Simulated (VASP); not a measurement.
# ZnSiP2 (I-42d) in VASP: notebook

Aim: see how the results for ZnSiP2 move with the level of theory and the settings. Levels: PBE, LDA, r2SCAN. Tasks: relaxation of shape and atoms at fixed volume, single point.

Everything below comes from runs of VASP 6.6.1. Logs are shortened: lines on timing, memory, paths and dates and some standing lists are left out, and cuts for length are marked.

## 1. The cell of the first run

It takes space group I-42d (No. 122, tetragonal). Conventional cell: a = 5.525 Å, b = 5.525 Å, c = 10.740 Å, α = 90.00°, β = 90.00°, γ = 90.00°. Zn (site symmetry -4) has 4 P at 2.43 Å within 3.2 Å. Within 3.1 Å of Si (site symmetry -4) lie 4 P at 2.31 Å. P (site symmetry 2) has 2 Si at 2.31 Å and 2 Zn at 2.43 Å within 3.1 Å.

## 2. Relaxation of shape and atoms at fixed volume, PBE (20.49 Å³/atom)

Contents of INCAR:

```
SYSTEM = ZnSiP2
PREC     = Accurate       ! precision mode
ENCUT    = 500            ! plane-wave cutoff, eV
EDIFF    = 1E-7           ! SCF threshold, eV
ISMEAR   = 0              ! smearing method
SIGMA    = 0.02           ! smearing width, eV
LREAL    = .FALSE.        ! projectors in reciprocal space
LASPH    = .TRUE.         ! aspherical terms in the spheres
NELM     = 120            ! most SCF steps
ALGO     = Normal         ! electronic algorithm
ISIF     = 4              ! what is computed and relaxed
LWAVE    = .FALSE.        ! write WAVECAR
LCHARG   = .FALSE.        ! write CHGCAR
GGA      = PE             ! functional
IBRION   = 2              ! ionic algorithm
NSW      = 50             ! ionic steps
EDIFFG   = -0.01          ! ionic threshold
GGA_COMPAT= .FALSE.      
NELMIN   = 4
```

Contents of KPOINTS:

```
Automatic mesh
0
G
  8 8 8
  0 0 0
```

Contents of POSCAR:

```
ZnSiP2
1.0
   -2.7625450760      2.7625450760      5.3702120875
    2.7625450760     -2.7625450760      5.3702120875
    2.7625450760      2.7625450760     -5.3702120875
Zn Si P
2 2 4
Direct
    0.0000000000      0.0000000000      0.0000000000
    0.7500000000      0.2500000000      0.5000000000
    0.5000000000      0.5000000000      0.0000000000
    0.2500000000      0.7500000000      0.5000000000
    0.3750000000      0.3932848055      0.5182848055
    0.8750000000      0.8567151945      0.4817151945
    0.6067151945      0.1250000000      0.9817151945
    0.1432848055      0.6250000000      0.0182848055
```

Potentials or basis: VASP PAW PBE potentials, release 64 (Zn, Si, P).

Started as:

```console
$ cat potpaw_PBE.64/Zn/POTCAR potpaw_PBE.64/Si/POTCAR potpaw_PBE.64/P/POTCAR > POTCAR
$ mpirun -np 1 vasp_std > vasp.out
```

OUTCAR:

```text
SYSTEM = ZnSiP2
   PREC = Accurate
   ENCUT = 500
   EDIFF = 1E-7
   ISMEAR = 0
   LREAL = .FALSE.
   LASPH = .TRUE.
   NELM = 120
   ISIF = 4
   GGA = PE
   IBRION = 2
   NSW = 50
   EDIFFG = -0.01
   NELMIN = 4

 ion  position               nearest neighbor table
   1  0.000  0.000  0.000-   7 2.43   5 2.43   8 2.43   6 2.43
   2  0.750  0.250  0.500-   6 2.43   5 2.43   8 2.43   7 2.43
   3  0.500  0.500  0.000-   5 2.31   7 2.31   6 2.31   8 2.31
   4  0.250  0.750  0.500-   6 2.31   8 2.31   7 2.31   5 2.31
   5  0.375  0.393  0.518-   3 2.31   4 2.31   2 2.43   1 2.43
   6  0.875  0.857  0.482-   4 2.31   3 2.31   2 2.43   1 2.43
   7  0.607  0.125  0.982-   3 2.31   4 2.31   1 2.43   2 2.43
   8  0.143  0.625  0.018-   4 2.31   3 2.31   1 2.43   2 2.43

  LATTYP: Found a body centered tetragonal cell.
 ALAT       =     5.5250901520
 C/A-ratio  =     1.9439364571

  Lattice vectors:

 A1 = (  -2.7625450760,   2.7625450760,   5.3702120875)
 A2 = (   2.7625450760,  -2.7625450760,   5.3702120875)
 A3 = (   2.7625450760,   2.7625450760,  -5.3702120875)

Analysis of symmetry for initial positions (statically):
=====================================================================
 Subroutine PRICEL returns:
 Original cell was already a primitive cell.

 Routine SETGRP: Setting up the symmetry group for a
 body centered tetragonal supercell.

 Subroutine GETGRP returns: Found  8 space group operations
 (whereof  4 operations were pure point group operations)
 out of a pool of 16 trial point group operations.

The static configuration has the point symmetry S_4 .
 The point group associated with its full space group is D_2d.

Analysis of symmetry for dynamics (positions and initial velocities):
=====================================================================
 Subroutine PRICEL returns:
 Original cell was already a primitive cell.

 Routine SETGRP: Setting up the symmetry group for a
 body centered tetragonal supercell.

 Subroutine GETGRP returns: Found  8 space group operations
 (whereof  4 operations were pure point group operations)
 out of a pool of 16 trial point group operations.

The dynamic configuration has the point symmetry S_4 .
 The point group associated with its full space group is D_2d.

 Subroutine INISYM returns: Found  8 space group operations
 (whereof  4 operations are pure point group operations),
 and found     1 'primitive' translations

----------------------------------------------------------------------------------------

                                     Primitive cell

  volume of cell :     163.9344

  direct lattice vectors                    reciprocal lattice vectors
    -2.762545076  2.762545076  5.370212087     0.000000000  0.180992522  0.093106192
     2.762545076 -2.762545076  5.370212087     0.180992522  0.000000000  0.093106192
     2.762545076  2.762545076 -5.370212087     0.180992522  0.180992522  0.000000000

  length of vectors
     6.640970446  6.640970446  6.640970446     0.203536375  0.203536375  0.255962079

  position of ions in fractional coordinates (direct lattice)
     0.000000000  0.000000000  0.000000000
     0.750000000  0.250000000  0.500000000
     0.500000000  0.500000000  0.000000000
     0.250000000  0.750000000  0.500000000
     0.375000000  0.393284806  0.518284806
     0.875000000  0.856715194  0.481715194
     0.606715194  0.125000000  0.981715194
     0.143284806  0.625000000  0.018284806

  ion indices of the primitive-cell ions
   primitive index   ion index
                 1           1
                 2           2
                 3           3
                 4           4
                 5           5
                 6           6
                 7           7
                 8           8

----------------------------------------------------------------------------------------

 KPOINTS: Automatic mesh

Automatic generation of k-mesh.
 Grid dimensions read from file:
 generate k-points for:    8    8    8

 Generating k-lattice:

  Cartesian coordinates                     Fractional coordinates (reciprocal lattice)
     0.000000000  0.022624065  0.011638274     0.125000000 -0.000000000  0.000000000
     0.022624065  0.000000000  0.011638274    -0.000000000  0.125000000  0.000000000
     0.022624065  0.022624065  0.000000000     0.000000000  0.000000000  0.125000000

  Length of vectors
     0.025442047  0.025442047  0.031995260

  Shift w.r.t. Gamma in fractional coordinates (k-lattice)
     0.000000000  0.000000000  0.000000000

 Subroutine IBZKPT returns following result:
 ===========================================

 Found     59 irreducible k-points:

 Following reciprocal coordinates:
            Coordinates               Weight
  0.000000  0.000000  0.000000      1.000000
  0.125000  0.000000  0.000000      8.000000
  0.250000  0.000000  0.000000      8.000000
  0.375000  0.000000  0.000000      8.000000
  0.500000  0.000000  0.000000      4.000000
  0.125000  0.125000  0.000000      8.000000
[... 16 lines left out ...]
  0.250000  0.125000  0.125000     16.000000
  0.375000  0.125000  0.125000      8.000000
 [... further k-points ...]
   k-points           NKPTS =     59   k-points in BZ     NKDIM =     59   number of bands    NBANDS=     31
   number of dos      NEDOS =    301   number of ions     NIONS =      8
   total plane-waves  NPLWV = 110592
   dimension x,y,z NGX =    48 NGY =   48 NGZ =   48
   dimension x,y,z NGXF=    96 NGYF=   96 NGZF=   96
   ions per type =               2   2   4
   NGX,Y,Z   is equivalent  to a cutoff of  12.02, 12.02, 12.02 a.u.
   NGXF,Y,Z  is equivalent  to a cutoff of  24.03, 24.03, 24.03 a.u.
 SYSTEM =  ZnSiP2
   PREC   = accura    normal or accurate (medium, high low for compatibility)
   ISTART =      0    job   : 0-new  1-cont  2-samecut
   ICHARG =      2    charge: 1-file 2-atom 10-const
   ISPIN  =      1    spin polarized calculation?
   LNONCOLLINEAR =      F non collinear calculations
   LSORBIT =      F    spin-orbit coupling
   LASPH  =      T    aspherical Exc in radial PAW
   ENCUT  =  500.0 eV  36.75 Ry    6.06 a.u.  12.11 12.11 12.11*2*pi/ulx,y,z
   NELM   =    120;   NELMIN=  4; NELMDL= -5     # of ELM steps
   EDIFF  = 0.1E-06   stopping-criterion for ELM
   LREAL  =      F    real-space projection
   EDIFFG = -.1E-01   stopping-criterion for IOM
   NSW    =     50    number of steps for IOM
   IBRION =      2    ionic relax: 0-MD 1-quasi-New 2-CG
   NFREE  =      1    steps in history (QN), initial steepest desc. (CG)
   ISIF   =      4    stress and relaxation
   ISYM   =      2    0-nonsym 1-usesym 2-fastsym
   POTIM  = 0.5000    time-step for ionic-motion
   TEBEG  =    0.0;   TEEND  =   0.0 temperature during run
   PSTRESS=    0.0 pullay stress
   NELECT =      52.0000    total number of electrons
   NUPDOWN=      -1.0000    fix difference up-down
   EMIN   =  10.00;   EMAX   =-10.00  energy-range for DOS
   EFERMI =   0.00;   METHOD = LEGACY
   ISMEAR =     0;   SIGMA  =   0.02  broadening in eV -4-tet -1-fermi 0-gaus
   EFERMI_NEDOS =   21; number of points for ismear=-14 and -15
   IALGO  =     38    algorithm
   IMIX   =      4    mixing-type and parameters
     AMIX     =   0.40;   BMIX     =  1.00
     AMIX_MAG =   1.60;   BMIX_MAG =  1.00
  volume/ion in A,a.u.               =      20.49       138.29
  Fermi-wavevector in a.u.,A,eV,Ry     =   1.116484  2.109849 16.960163  1.246537
  Thomas-Fermi vector in A             =   2.253098
   LORBIT       =      0    0 simple, 1 ext, 2 COOP (PROOUT), +10 PAW based schemes
   GGA     = PE    functional components
   LHFCALC =     F    Hartree Fock is set to
   AEXX    =    0.0000 exact exchange contribution
   IVDW    =     0    specifies the selected vdW correction
   LEPSILON=     F    determine dielectric tensor
   LRPA    =     F    only Hartree local field effects (RPA)
 conjugate gradient relaxation of ions
 non-spin polarized calculation
 Gauss-broadening in eV      SIGMA  =   0.02
  energy-cutoff  :      500.00
  volume of cell :      163.93
 maximum number of plane-waves:      4182
   NGX = 25   NGY = 25   NGZ = 25

--------------------------------------- Ionic step        1  -------------------------------------------

 number of electron      51.9999992 magnetization

 Free energy of the ion-electron system (eV)
  ---------------------------------------------------
  ext. energy  EPLUGINS =         0.00000000
  ---------------------------------------------------
  free energy    TOTEN  =       -37.07622575 eV

  energy without entropy =      -37.07622575  energy(sigma->0) =      -37.07622575

------------------------ aborting loop because EDIFF is reached ----------------------------------------

  FORCE on cell =-STRESS in cart. coord.  units (eV):
  Direction    XX          YY          ZZ          XY          YZ          ZX
  --------------------------------------------------------------------------------------
  -------------------------------------------------------------------------------------
  Total       -4.4326037     -4.4326037     -4.4152172      0.0000000     -0.0000000      0.0000000
  in kB      -43.3210836    -43.3210836    -43.1511610      0.0000000     -0.0000000      0.0000000
  external PRESSURE =     -43.2644427 kB  Pullay stress =       0.0000000 kB
[... 69 lines left out ...]
  energy  without entropy=      -37.0771612797  energy(sigma->0) =      -37.07716128

--------------------------------------- Ionic step        3  -------------------------------------------

 number of electron      51.9999992 magnetization

 Free energy of the ion-electron system (eV)
  ---------------------------------------------------
  ext. energy  EPLUGINS =         0.00000000
  ---------------------------------------------------
  free energy    TOTEN  =       -37.07747422 eV

  energy without entropy =      -37.07747422  energy(sigma->0) =      -37.07747422

 E-fermi :   3.9892     XC(G=0):  -9.4541

 val. band max:        3.8583344335   @ k =   0.0000   0.0000   0.0000
 cond. band min:       5.3506966445   @ k =   0.0000   0.0000   0.0000
 fundamental gap:      1.4923622110
 Fermi energy:         3.9891874800

 k-point     1 :       0.0000    0.0000    0.0000
  band No.  band energies     occupation
      1      -8.6440      2.00000
      2      -5.9714      2.00000
      3      -5.9611      2.00000
      4      -5.9611      2.00000
      5      -4.4409      2.00000
      6      -2.6653      2.00000
[... 805 lines left out ...]
     30       7.4311      0.00000
     31       7.8129      0.00000

 [... further k-points ...]

------------------------ aborting loop because EDIFF is reached ----------------------------------------

  FORCE on cell =-STRESS in cart. coord.  units (eV):
  Direction    XX          YY          ZZ          XY          YZ          ZX
  --------------------------------------------------------------------------------------
  -------------------------------------------------------------------------------------
  Total       -4.3443363     -4.3443363     -4.4199361      0.0000000     -0.0000000      0.0000000
  in kB      -42.4584218    -42.4584218    -43.1972800      0.0000000     -0.0000000      0.0000000
  external PRESSURE =     -42.7047079 kB  Pullay stress =       0.0000000 kB
[... 23 lines left out ...]
  FREE ENERGIE OF THE ION-ELECTRON SYSTEM (eV)
  ---------------------------------------------------
  free  energy   TOTEN  =       -37.0774742246 eV

  energy  without entropy=      -37.0774742246  energy(sigma->0) =      -37.07747422

 reached required accuracy - stopping structural energy minimisation
```

Wall time 7 min (1 thread of Intel Xeon 6975P-C (Granite Rapids), shared host); peak memory 0.48 GiB.

Results:

* Free energy: -37.0775 eV
* Energy gained by relaxing: 0.2 meV/atom
* Ionic steps: 3
* Pressure after relaxing: -4.3 GPa
* Band gap on the k mesh: 1.49 eV

Step by step:
```tsv
step	energy change (eV)	largest force (eV/Å)	pressure (GPa)	volume (Å³)
1	0.0000	0.0804	-4.33	163.93
2	-0.0009	0.0405	-4.30	163.93
3	-0.0012	0.0003	-4.27	163.93
```

Final structure:
```xyz
8
Lattice="-2.7624 2.7624 5.3710 2.7624 -2.7624 5.3710 2.7624 2.7624 -5.3710" Properties=species:S:1:pos:R:3 pbc="T T T"
Zn    0.0000    0.0000    0.0000
Zn    0.0000    2.7624    2.6855
Si    0.0000    0.0000    5.3710
Si    2.7624    0.0000    2.6855
P     1.4900    1.3812    1.3427
P     1.2724    1.3812    6.7137
P     1.3812    4.0347   -1.3427
P     1.3812   -1.2724    4.0282
```

## 3. Single point, LDA

This run uses another cell than the first one, of 19.33 Å³/atom.

Contents of INCAR:

```
ALGO = Normal
EDIFF = 1E-6
ENCUT = 500
GGA = CA
GGA_COMPAT = F
ISIF = 2
ISMEAR = 0
LASPH = T
LCHARG = F
LREAL = F
LWAVE = F
NBANDS = 36
NELM = 120
PREC = Accurate
SIGMA = 0.02
```

Contents of KPOINTS:

```
k-points
0
Gamma
  8 8 8
```

Contents of POSCAR:

```
ZnSiP2
1.0
   -2.7089149145      2.7089149145      5.2688227675
    2.7089149145     -2.7089149145      5.2688227675
    2.7089149145      2.7089149145     -5.2688227675
Zn Si P
2 2 4
Direct
    0.0000000000      0.0000000000      0.0000000000
    0.7500000000      0.2500000000      0.5000000000
    0.5000000000      0.5000000000      0.0000000000
    0.2500000000      0.7500000000      0.5000000000
    0.3750000000      0.3922484430      0.5172484430
    0.8750000000      0.8577515570      0.4827515570
    0.6077515570      0.1250000000      0.9827515570
    0.1422484430      0.6250000000      0.0172484430
```

Potentials or basis: VASP PAW LDA potentials, release 64 (Zn, Si, P).

Started as:

```console
$ cat potpaw_LDA.64/Zn/POTCAR potpaw_LDA.64/Si/POTCAR potpaw_LDA.64/P/POTCAR > POTCAR
$ mpirun -np 1 vasp_std > vasp.out
```

Wall time 8.4 min (1 thread of AMD EPYC 9755, shared host); peak memory 0.39 GiB.

Results (log left out):

- Free energy: -42.2562 eV
- Pressure: -4.7 GPa
- Largest force: 0.133 eV/Å
- Band gap on the k mesh: 1.23 eV

Forces on the atoms (eV/Å):
```
Zn   0.000  0.000  0.000
Zn   0.000  0.000  0.000
Si   0.000  0.000  0.000
Si   0.000  0.000  0.000
P   -0.133  0.000  0.000
P    0.133  0.000  0.000
P    0.000  0.133  0.000
P    0.000 -0.133  0.000
```

Stress tensor (GPa, compression positive):
```
-4.76  0.00  0.00
 0.00 -4.76  0.00
 0.00  0.00 -4.50
```

Levels at points of the mesh, in eV from the valence-band top:
| k point | band 24 | band 25 | band 26 | band 27 | band 28 | band 29 |
| --- | --- | --- | --- | --- | --- | --- |
| (0.00, 0.00, 0.00) | -0.13 | -0.13 | 0.00 | 1.23 | 1.79 | 2.28 |
| (0.50, 0.00, 0.00) | -1.73 | -1.43 | -0.78 | 2.66 | 2.80 | 2.85 |
| (0.50, 0.50, 0.00) | -1.03 | -0.55 | -0.55 | 1.80 | 1.80 | 3.03 |
| (0.50, 0.50, 0.50) | -1.86 | -1.10 | -1.10 | 1.45 | 1.45 | 1.63 |

Caveat: the cell stands under tension. A k mesh can miss the band edges.

## 4. Single point, r2SCAN

This run uses another cell than the first one, of 19.33 Å³/atom.

POSCAR is that of step 3.

Contents of INCAR.step1:

```
PREC     = Accurate       # precision mode
ENCUT    = 550            # plane-wave cutoff, eV
ISMEAR   = 0              # smearing method
SIGMA    = 0.02           # smearing width, eV
LREAL    = False          # projectors in reciprocal space
LASPH    = True           # aspherical terms in the spheres
NELM     = 120            # most SCF steps
NBANDS   = 36             # bands
GGA      = PE             # functional
ALGO     = Normal         # electronic algorithm
EDIFF    = 1E-5           # SCF threshold, eV
LWAVE    = True           # write WAVECAR
LCHARG   = False          # write CHGCAR
GGA_COMPAT= False
```

Contents of INCAR.step2:

```
PREC     = Accurate       # precision mode
ENCUT    = 550            # plane-wave cutoff, eV
EDIFF    = 1E-6           # SCF threshold, eV
ISMEAR   = 0              # smearing method
SIGMA    = 0.02           # smearing width, eV
LREAL    = False          # projectors in reciprocal space
LASPH    = True           # aspherical terms in the spheres
NELM     = 120            # most SCF steps
ALGO     = Normal         # electronic algorithm
ISIF     = 2              # what is computed and relaxed
LWAVE    = False          # write WAVECAR
LCHARG   = False          # write CHGCAR
METAGGA  = R2SCAN         # meta-GGA
LMIXTAU  = True         
NBANDS   = 36             # bands
ISTART   = 1            
GGA_COMPAT= False
```

Contents of KPOINTS:

```
Automatic mesh
0
Gamma
  8 8 8
```

Potentials or basis: VASP PAW PBE potentials, release 64 (Zn, Si, P).

Started as:

```console
$ cat potpaw_PBE.64/Zn/POTCAR potpaw_PBE.64/Si/POTCAR potpaw_PBE.64/P/POTCAR > POTCAR
$ cp INCAR.step1 INCAR
$ mpirun -np 1 vasp_std > vasp.out
$ cp INCAR.step2 INCAR
$ mpirun -np 1 vasp_std > vasp.out
```

Wall time 39 min (1 thread of AMD EPYC 9755, shared host); peak memory 0.51 GiB.

It converged, with:

```
Free energy            : -74.4752 eV
Pressure               : -2.2 GPa
Largest force          : 0.060 eV/Å
Band gap on the k mesh : 1.61 eV
```

Forces on the atoms (eV/Å):
```
Zn   0.000  0.000  0.000
Zn   0.000  0.000  0.000
Si   0.000  0.000  0.000
Si   0.000  0.000  0.000
P    0.060  0.000  0.000
P   -0.060  0.000  0.000
P    0.000 -0.060  0.000
P    0.000  0.060  0.000
```

Levels at points of the mesh, in eV from the valence-band top:
| k point | band 23 | band 24 | band 25 | band 26 | band 27 | band 28 | band 29 | band 30 |
| --- | --- | --- | --- | --- | --- | --- | --- | --- |
| (0.00, 0.00, 0.00) | -2.37 | -0.13 | -0.13 | 0.00 | 1.61 | 2.20 | 2.98 | 3.60 |
| (0.50, 0.00, 0.00) | -2.19 | -1.76 | -1.45 | -0.78 | 3.04 | 3.18 | 3.27 | 4.56 |
| (0.50, 0.50, 0.00) | -1.06 | -1.06 | -0.56 | -0.56 | 2.29 | 2.29 | 3.48 | 3.48 |
| (0.50, 0.50, 0.50) | -1.91 | -1.91 | -1.13 | -1.13 | 1.82 | 1.82 | 2.02 | 2.02 |

Caveat: the PAW data sets were made with another functional, which shifts forces and pressure a little. A k mesh can miss the band edges.

## 5. Summary

| task | level | potentials or basis | cell | cutoff (eV) | gap on the mesh (eV) | pressure (GPa) | largest force (eV/Å) |
| --- | --- | --- | --- | --- | --- | --- | --- |
| relaxation of shape and atoms at fixed volume | PBE | VASP PAW PBE potentials, release 64 (Zn, Si, P) | relaxed from a = 6.641 Å, angles 130.8, 130.8, 72.1°, 8 atoms, atomic positions A | 500 | 1.49 | -4.3 | - |
| single point | LDA | VASP PAW LDA potentials, release 64 (Zn, Si, P) | a = 6.514 Å, angles 130.9, 130.9, 72.0°, 8 atoms, atomic positions B | 500 | 1.23 | -4.7 | 0.13 |
| single point | r2SCAN | VASP PAW PBE potentials, release 64 (Zn, Si, P) | a = 6.514 Å, angles 130.9, 130.9, 72.0°, 8 atoms, atomic positions B | 550 | 1.61 | -2.2 | 0.06 |

Alike in all rows: no spin polarisation; k mesh 8 × 8 × 8; smearing gaussian 0.02 eV.

Caveats: the cell stands under tension (at least some runs); the PAW data sets were made with another functional, which shifts forces and pressure a little (at least some runs).

Total energies depend on the potentials used, so only differences within one code and one set of settings carry meaning.
